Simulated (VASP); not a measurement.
## Al3Ni: relaxation of shape and atoms at fixed volume with PBEsol

Al3Ni:

```
CELL_PARAMETERS angstrom
6.65439 0.00000 0.00000
0.00000 7.39010 0.00000
0.00000 0.00000 4.80973
ATOMIC_POSITIONS crystal
Al 0.00993 0.25000 0.91492
Al 0.17117 0.44373 0.36615
Al 0.17117 0.05627 0.36615
Al 0.32883 0.55627 0.86615
Al 0.67117 0.44373 0.13385
Al 0.82883 0.94373 0.63385
Al 0.67117 0.05627 0.13385
Al 0.82883 0.55627 0.63385
Al 0.32883 0.94373 0.86615
Al 0.50993 0.25000 0.58508
Al 0.99007 0.75000 0.08508
Al 0.49007 0.75000 0.41492
Ni 0.87076 0.25000 0.44241
Ni 0.37076 0.25000 0.05759
Ni 0.12924 0.75000 0.55759
Ni 0.62924 0.75000 0.94241
```

| Property | Result |
| --- | --- |
| Program | VASP 6.6.1 |
| Task | relaxation of shape and atoms at fixed volume |
| Functional | PBEsol |
| Potentials or basis | VASP PAW PBE potentials, release 64 (Al, Ni) |
| Cutoff | 600 eV |
| k mesh | 6 × 6 × 8 |
| Occupations | gaussian, width 0.1 eV |
| Spin | no spin polarisation |
| Dipole correction | no |
| Further INCAR settings | LREAL = Auto; ALGO = Fast; EDIFF = 1e-06; IBRION = 2; EDIFFG = -0.01; NSW = 50; ISIF = 4 |

The energy gained by relaxing is 0.0 meV/atom and the ionic steps are 4. The pressure after relaxing is -3.3 GPa, the largest force after relaxing is 0.008 eV/Å and the band gap on the k mesh is zero (bands 38 and 39 overlap by 1.82 eV).

Forces on the atoms (eV/Å):
```
Al  -0.005  0.000 -0.003
Al  -0.002  0.002 -0.006
Al  -0.002 -0.002 -0.006
Al   0.002 -0.002 -0.006
Al  -0.002  0.002  0.006
Al   0.002  0.002  0.006
Al  -0.002 -0.002  0.006
Al   0.002 -0.002  0.006
Al   0.002  0.002 -0.006
Al  -0.005  0.000  0.003
Al   0.005  0.000  0.003
Al   0.005  0.000 -0.003
Ni  -0.008  0.000  0.001
Ni  -0.008  0.000 -0.001
Ni   0.008  0.000 -0.001
Ni   0.008  0.000  0.001
```

Step by step:
| step | energy change (eV) | largest force (eV/Å) | pressure (GPa) | volume (Å³) |
| --- | --- | --- | --- | --- |
| 1 | 0.0000 | 0.0144 | -3.29 | 236.53 |
| 2 | -0.0002 | 0.0118 | -3.32 | 236.53 |
| 3 | -0.0003 | 0.0106 | -3.32 | 236.53 |
| 4 | -0.0004 | 0.0076 | -3.33 | 236.53 |

Final structure:
```
Al Ni
1.0
     6.65083    0.00000    0.00000
     0.00000    7.38622    0.00000
     0.00000    0.00000    4.81483
Al Ni
12 4
Direct
  0.00967 0.25000 0.91468
  0.17098 0.44372 0.36596
  0.17098 0.05628 0.36596
  0.32902 0.55628 0.86596
  0.67098 0.44372 0.13404
  0.82902 0.94372 0.63404
  0.67098 0.05628 0.13404
  0.82902 0.55628 0.63404
  0.32902 0.94372 0.86596
  0.50967 0.25000 0.58532
  0.99033 0.75000 0.08532
  0.49033 0.75000 0.41468
  0.87058 0.25000 0.44228
  0.37058 0.25000 0.05772
  0.12942 0.75000 0.55772
  0.62942 0.75000 0.94228
```

Levels at points of the mesh, in eV from the Fermi level:
| k point | band 36 | band 37 | band 38 | band 39 | band 40 | band 41 |
| --- | --- | --- | --- | --- | --- | --- |
| (0.00, 0.00, 0.00) | -0.68 | -0.53 | -0.44 | -0.31 | 0.40 | 1.68 |
| (0.50, 0.00, 0.00) | -0.69 | -0.44 | -0.44 | -0.09 | -0.09 | 0.59 |
| (0.00, 0.50, 0.00) | -0.63 | -0.55 | -0.55 | 0.49 | 0.49 | 0.61 |
| (0.50, 0.50, 0.00) | -1.32 | -0.88 | -0.88 | -0.88 | -0.88 | 2.31 |
| (0.00, 0.00, 0.50) | -1.41 | -0.99 | -0.99 | 1.42 | 1.42 | 2.62 |
| (0.50, 0.00, 0.50) | -0.28 | 0.94 | 0.94 | 1.06 | 1.06 | 1.37 |
| (0.00, 0.50, 0.50) | -1.35 | 0.16 | 0.16 | 0.59 | 0.59 | 1.19 |
| (0.50, 0.50, 0.50) | -1.29 | -0.50 | -0.50 | -0.50 | -0.50 | 0.84 |

It took 29 min on 4 MPI ranks on Oxide Virtual Turin-like Processor, with other jobs on the host, peak memory 0.82 GiB a rank.

Caveat: the PAW data sets were made with another functional, which shifts forces and pressure a little. Spin polarisation is off, so any magnetic state and its effect on volume and gap are missing.
